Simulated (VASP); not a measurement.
# Pb: electric field gradients with PBE

Crystal: Pb.

```
Pb
1.0
     3.30933    0.00000    0.00000
     0.00000    3.30933    0.00000
     0.00000    0.00000    3.30933
Pb
1
Direct
  0.00000 0.00000 0.00000
```

This cell differs from its parent crystal: volume scaled by 1.05.

```
Program                : VASP 6.6.1
Task                   : electric field gradients
Functional             : PBE
Potentials or basis    : VASP PAW PBE potentials, release 64 (Pb_d)
Cutoff                 : 520 eV
k mesh                 : 11 × 11 × 11
Occupations            : fermi-dirac, width 0.08 eV
Spin                   : no spin polarisation
Dipole correction      : no
Further INCAR settings : ALGO = Normal; EDIFF = 1e-08; NBANDS = 13
```

```
Pressure               : -1.6 GPa
Band gap on the k mesh : zero (band 7 reaches 9.87 eV, above the bottom of band 8 at 3.69 eV)
```

Levels at points of the mesh, in eV from the Fermi level:
| k point | band 5 | band 6 | band 7 | band 8 | band 9 | band 10 |
| --- | --- | --- | --- | --- | --- | --- |
| (0.00, 0.00, 0.00) | -16.60 | -10.75 | 4.71 | 4.71 | 4.71 | 7.37 |

It took 24 s on 1 thread of AMD EPYC 7R43 64-Core Processor (Zen 3), on a shared host, peak memory 0.13 GiB.

Caveat: without QUAD_EFG the Cq values of the log hold for a quadrupole moment of 1 mb, not for the nuclei; spin-orbit coupling is left out, which moves the levels of the heavy elements.
